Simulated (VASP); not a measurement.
# Al (Fm-3m) in VASP: single point with PBEsol

Aim: the single point of Al with PBEsol.

All numbers are computed with VASP 6.6.1; they aren't measurements. Logs are shortened: lines on timing, memory, paths and dates and some standing lists are left out, and cuts for length are marked.

### 1 The cell of the first run

It takes space group Fm-3m (No. 225, cubic). The conventional cell has a = 4.040 Å, b = 4.040 Å, c = 4.040 Å, α = 90.00°, β = 90.00°, γ = 90.00°. Within 3.8 Å of Al (site symmetry m-3m) lie 12 Al at 2.86 Å.

### 2 Single point, PBEsol

INCAR reads:

```
SYSTEM = Al
PREC     = Accurate       ! precision mode
ENCUT    = 500            ! plane-wave cutoff, eV
EDIFF    = 1E-6           ! SCF threshold, eV
ISMEAR   = -1             ! smearing method
SIGMA    = 0.0816         ! smearing width, eV
LREAL    = .False.        ! projectors in reciprocal space
LASPH    = .True.         ! aspherical terms in the spheres
NELM     = 120            ! most SCF steps
ALGO     = Normal         ! electronic algorithm
ISIF     = 2              ! what is computed and relaxed
LWAVE    = .False.        ! write WAVECAR
LCHARG   = .False.        ! write CHGCAR
GGA      = PS             ! functional
NBANDS   = 22             ! bands
GGA_COMPAT= .False.
```

KPOINTS reads:

```
regular mesh
0
Gamma
  6 6 6
  0 0 0
```

POSCAR reads:

```
Al
1.0
    0.0000000000      4.0399333388      4.0399333388
    4.0399333388      0.0000000000      4.0399333388
    4.0399333388      4.0399333388      0.0000000000
Al
8
Direct
    0.0000000000      0.0000000000      0.0000000000
    0.0000000000      0.0000000000      0.5000000000
    0.0000000000      0.5000000000      0.0000000000
    0.0000000000      0.5000000000      0.5000000000
    0.5000000000      0.0000000000      0.0000000000
    0.5000000000      0.0000000000      0.5000000000
    0.5000000000      0.5000000000      0.0000000000
    0.5000000000      0.5000000000      0.5000000000
```

Potentials or basis: VASP PAW PBE potentials, release 64 (Al).

On the command line:

```bash
$ cat potpaw_PBE.64/Al/POTCAR > POTCAR
$ mpirun -np 1 vasp_std > vasp.out
```

OUTCAR:

```text
SYSTEM = Al
   PREC = Accurate
   ENCUT = 500
   EDIFF = 1E-6
   ISMEAR = -1
   LREAL = .False.
   LASPH = .True.
   NELM = 120
   ISIF = 2
   GGA = PS

 ion  position               nearest neighbor table
   1  0.000  0.000  0.000-   2 2.86   3 2.86   5 2.86   2 2.86   4 2.86   6 2.86   3 2.86   4 2.86
                             7 2.86   5 2.86   6 2.86   7 2.86
   2  0.000  0.000  0.500-   1 2.86   4 2.86   6 2.86   1 2.86   3 2.86   5 2.86   3 2.86   4 2.86
                             8 2.86   5 2.86   6 2.86   8 2.86
   3  0.000  0.500  0.000-   1 2.86   4 2.86   7 2.86   2 2.86   4 2.86   8 2.86   1 2.86   2 2.86
                             5 2.86   5 2.86   7 2.86   8 2.86
   4  0.000  0.500  0.500-   2 2.86   3 2.86   8 2.86   1 2.86   3 2.86   7 2.86   1 2.86   2 2.86
                             6 2.86   6 2.86   7 2.86   8 2.86
   5  0.500  0.000  0.000-   1 2.86   6 2.86   7 2.86   2 2.86   6 2.86   8 2.86   3 2.86   7 2.86
                             8 2.86   1 2.86   2 2.86   3 2.86
   6  0.500  0.000  0.500-   2 2.86   5 2.86   8 2.86   1 2.86   5 2.86   7 2.86   4 2.86   7 2.86
                             8 2.86   1 2.86   2 2.86   4 2.86
   7  0.500  0.500  0.000-   3 2.86   5 2.86   8 2.86   4 2.86   6 2.86   8 2.86   1 2.86   5 2.86
                             6 2.86   1 2.86   3 2.86   4 2.86
   8  0.500  0.500  0.500-   4 2.86   6 2.86   7 2.86   3 2.86   5 2.86   7 2.86   2 2.86   5 2.86
                             6 2.86   2 2.86   3 2.86   4 2.86

  LATTYP: Found a face centered cubic cell.
 ALAT       =     8.0798666776

  Lattice vectors:

 A1 = (   0.0000000000,   4.0399333388,   4.0399333388)
 A2 = (   4.0399333388,   0.0000000000,   4.0399333388)
 A3 = (   4.0399333388,   4.0399333388,   0.0000000000)

Analysis of symmetry for initial positions (statically):
=====================================================================
 Subroutine PRICEL returns following result:

  LATTYP: Found a face centered cubic cell.
 ALAT       =     4.0399333388

  Lattice vectors:

 A1 = (   0.0000000000,   2.0199666694,   2.0199666694)
 A2 = (   2.0199666694,   0.0000000000,   2.0199666694)
 A3 = (   2.0199666694,   2.0199666694,   0.0000000000)

   8 primitive cells build up your supercell.

 Routine SETGRP: Setting up the symmetry group for a
 face centered cubic supercell.

 Subroutine GETGRP returns: Found 48 space group operations
 (whereof 48 operations were pure point group operations)
 out of a pool of 48 trial point group operations.

The static configuration has the point symmetry O_h .

Analysis of symmetry for dynamics (positions and initial velocities):
=====================================================================
 Subroutine PRICEL returns following result:

  LATTYP: Found a face centered cubic cell.
 ALAT       =     4.0399333388

  Lattice vectors:

 A1 = (   0.0000000000,   2.0199666694,   2.0199666694)
 A2 = (   2.0199666694,   0.0000000000,   2.0199666694)
 A3 = (   2.0199666694,   2.0199666694,   0.0000000000)

   8 primitive cells build up your supercell.

 Routine SETGRP: Setting up the symmetry group for a
 face centered cubic supercell.

 Subroutine GETGRP returns: Found 48 space group operations
 (whereof 48 operations were pure point group operations)
 out of a pool of 48 trial point group operations.

The dynamic configuration has the point symmetry O_h .

 Subroutine INISYM returns: Found 48 space group operations
 (whereof 48 operations are pure point group operations),
 and found     8 'primitive' translations

----------------------------------------------------------------------------------------

                                     Primitive cell

  volume of cell :      16.4840

  direct lattice vectors                    reciprocal lattice vectors
     0.000000000  2.019966669  2.019966669    -0.247528837  0.247528837  0.247528837
     2.019966669  0.000000000  2.019966669     0.247528837 -0.247528837  0.247528837
     2.019966669  2.019966669  0.000000000     0.247528837  0.247528837 -0.247528837

  length of vectors
     2.856664259  2.856664259  2.856664259     0.428732522  0.428732522  0.428732522

  position of ions in fractional coordinates (direct lattice)
     0.000000000  0.000000000  0.000000000

  ion indices of the primitive-cell ions
   primitive index   ion index
                 1           1

----------------------------------------------------------------------------------------

 KPOINTS: regular mesh

Automatic generation of k-mesh.
 Grid dimensions read from file:
 generate k-points for:    6    6    6

 Generating k-lattice:

  Cartesian coordinates                     Fractional coordinates (reciprocal lattice)
    -0.020627403  0.020627403  0.020627403     0.166666667  0.000000000  0.000000000
     0.020627403 -0.020627403  0.020627403     0.000000000  0.166666667  0.000000000
     0.020627403  0.020627403 -0.020627403     0.000000000  0.000000000  0.166666667

  Length of vectors
     0.035727710  0.035727710  0.035727710

  Shift w.r.t. Gamma in fractional coordinates (k-lattice)
     0.000000000  0.000000000  0.000000000

 Subroutine IBZKPT returns following result:
 ===========================================

 Found     16 irreducible k-points:

 Following reciprocal coordinates:
            Coordinates               Weight
  0.000000  0.000000  0.000000      1.000000
  0.166667  0.000000  0.000000      8.000000
  0.333333  0.000000  0.000000      8.000000
  0.500000  0.000000  0.000000      4.000000
  0.166667  0.166667  0.000000      6.000000
  0.333333  0.166667  0.000000     24.000000
[... 8 lines left out ...]
 -0.333333  0.333333  0.166667     24.000000
 -0.333333  0.500000  0.166667     12.000000
   k-points           NKPTS =     16   k-points in BZ     NKDIM =     16   number of bands    NBANDS=     22
   number of dos      NEDOS =    301   number of ions     NIONS =      8
   total plane-waves  NPLWV =  74088
   dimension x,y,z NGX =    42 NGY =   42 NGZ =   42
   dimension x,y,z NGXF=    84 NGYF=   84 NGZF=   84
   ions per type =               8
   NGX,Y,Z   is equivalent  to a cutoff of  12.22, 12.22, 12.22 a.u.
   NGXF,Y,Z  is equivalent  to a cutoff of  24.44, 24.44, 24.44 a.u.
 SYSTEM =  Al
   PREC   = accura    normal or accurate (medium, high low for compatibility)
   ISTART =      0    job   : 0-new  1-cont  2-samecut
   ICHARG =      2    charge: 1-file 2-atom 10-const
   ISPIN  =      1    spin polarized calculation?
   LNONCOLLINEAR =      F non collinear calculations
   LSORBIT =      F    spin-orbit coupling
   LASPH  =      T    aspherical Exc in radial PAW
   ENCUT  =  500.0 eV  36.75 Ry    6.06 a.u.  10.42 10.42 10.42*2*pi/ulx,y,z
   NELM   =    120;   NELMIN=  2; NELMDL= -5     # of ELM steps
   EDIFF  = 0.1E-05   stopping-criterion for ELM
   LREAL  =      F    real-space projection
   EDIFFG = 0.1E-04   stopping-criterion for IOM
   NSW    =      0    number of steps for IOM
   IBRION =     -1    ionic relax: 0-MD 1-quasi-New 2-CG
   NFREE  =      0    steps in history (QN), initial steepest desc. (CG)
   ISIF   =      2    stress and relaxation
   ISYM   =      2    0-nonsym 1-usesym 2-fastsym
   POTIM  = 0.5000    time-step for ionic-motion
   TEBEG  =    0.0;   TEEND  =   0.0 temperature during run
   PSTRESS=    0.0 pullay stress
   NELECT =      24.0000    total number of electrons
   NUPDOWN=      -1.0000    fix difference up-down
   EMIN   =  10.00;   EMAX   =-10.00  energy-range for DOS
   EFERMI =   0.00;   METHOD = LEGACY
   ISMEAR =    -1;   SIGMA  =   0.08  broadening in eV -4-tet -1-fermi 0-gaus
   EFERMI_NEDOS =   21; number of points for ismear=-14 and -15
   IALGO  =     38    algorithm
   IMIX   =      4    mixing-type and parameters
     AMIX     =   0.40;   BMIX     =  1.00
     AMIX_MAG =   1.60;   BMIX_MAG =  1.00
  volume/ion in A,a.u.               =      16.48       111.24
  Fermi-wavevector in a.u.,A,eV,Ry     =   0.927743  1.753180 11.710632  0.860707
  Thomas-Fermi vector in A             =   2.053845
   LORBIT       =      0    0 simple, 1 ext, 2 COOP (PROOUT), +10 PAW based schemes
   GGA     = PS    functional components
   LHFCALC =     F    Hartree Fock is set to
   AEXX    =    0.0000 exact exchange contribution
   IVDW    =     0    specifies the selected vdW correction
   LEPSILON=     F    determine dielectric tensor
   LRPA    =     F    only Hartree local field effects (RPA)
 non-spin polarized calculation
  energy-cutoff  :      500.00
  volume of cell :      131.87
 maximum number of plane-waves:      3383
 NGX is ok and might be reduce to    42

 number of electron      24.0000001 magnetization

 Free energy of the ion-electron system (eV)
  ---------------------------------------------------
  ext. energy  EPLUGINS =         0.00000000
  ---------------------------------------------------
  free energy    TOTEN  =       -32.82037522 eV

  energy without entropy =      -32.75080971  energy(sigma->0) =      -32.78559247

 E-fermi :   7.8448     XC(G=0): -10.2601

 val. band max:        7.7202038745   @ k =   0.5000   0.1667   0.0000
 cond. band min:       7.8967785807   @ k =   0.3333   0.1667   0.0000
 fundamental gap:      0.1765747062
 Fermi energy:         7.8448412173

 k-point     1 :       0.0000    0.0000    0.0000
  band No.  band energies     occupation
      1      -3.1763      2.00000
      2       3.3618      2.00000
      3       3.3618      2.00000
      4       3.3618      2.00000
      5       3.3618      2.00000
      6       3.5836      2.00000
[... 14 lines left out ...]
     21      13.5515      0.00000
     22      13.5515      0.00000

 k-point     2 :       0.1667    0.0000    0.0000
  band No.  band energies     occupation
      1      -2.9875      2.00000
      2       1.4694      2.00000
      3       2.9198      2.00000
      4       2.9198      2.00000
      5       2.9198      2.00000
      6       4.2863      2.00000
[... 14 lines left out ...]
     21      13.7123      0.00000
     22      14.8288      0.00000
[... 323 lines left out ...]
     21      12.1610      0.00000
     22      12.1610      0.00000

 k-point    16 :      -0.3333    0.5000    0.1667
  band No.  band energies     occupation
      1      -0.6798      2.00000
      2      -0.6798      2.00000
      3       0.0606      2.00000
      4       0.0606      2.00000
      5       2.9809      2.00000
      6       2.9809      2.00000
[... 14 lines left out ...]
     21      12.2961      0.00000
     22      12.2961      0.00000

------------------------ aborting loop because EDIFF is reached ----------------------------------------

  FORCE on cell =-STRESS in cart. coord.  units (eV):
  Direction    XX          YY          ZZ          XY          YZ          ZX
  --------------------------------------------------------------------------------------
  -------------------------------------------------------------------------------------
  Total       -1.0332270     -1.0332270     -1.0332270     -0.0000000      0.0000000     -0.0000000
  in kB      -12.5531794    -12.5531794    -12.5531794     -0.0000000      0.0000000     -0.0000000
  external PRESSURE =     -12.5531794 kB  Pullay stress =       0.0000000 kB

 VOLUME and BASIS-vectors are now :
 -----------------------------------------------------------------------------
  energy-cutoff  :      500.00
  volume of cell :      131.87
      direct lattice vectors                 reciprocal lattice vectors
     0.000000000  4.039933339  4.039933339    -0.123764418  0.123764418  0.123764418
     4.039933339  0.000000000  4.039933339     0.123764418 -0.123764418  0.123764418
     4.039933339  4.039933339  0.000000000     0.123764418  0.123764418 -0.123764418

 POSITION                                       TOTAL-FORCE (eV/Angst)
 -----------------------------------------------------------------------------------
      0.00000      0.00000      0.00000         0.000000      0.000000      0.000000
      2.01997      2.01997      0.00000        -0.000000      0.000000      0.000000
      2.01997      0.00000      2.01997        -0.000000     -0.000000     -0.000000
      4.03993      2.01997      2.01997        -0.000000     -0.000000     -0.000000
      0.00000      2.01997      2.01997        -0.000000      0.000000     -0.000000
      2.01997      4.03993      2.01997         0.000000      0.000000     -0.000000
      2.01997      2.01997      4.03993         0.000000     -0.000000      0.000000
      4.03993      4.03993      4.03993         0.000000     -0.000000     -0.000000
 -----------------------------------------------------------------------------------
    total drift:                                0.000000      0.000000     -0.000000

  FREE ENERGIE OF THE ION-ELECTRON SYSTEM (eV)
  ---------------------------------------------------
  free  energy   TOTEN  =       -32.8203752205 eV

  energy  without entropy=      -32.7508097126  energy(sigma->0) =      -32.78559247
```

Run time: 32 s. Hardware: 1 thread of Intel Xeon 8481C, shared host; peak memory 0.24 GiB.

Results:

* Free energy: -32.8204 eV
* Pressure: -1.3 GPa
* Band gap on the k mesh: zero (bands 12 and 13 overlap by 2.17 eV)

Caveat: the PAW data sets were made with another functional, which shifts forces and pressure a little.

The gap in the log of VASP goes by the Fermi energy; the results here count the filled bands.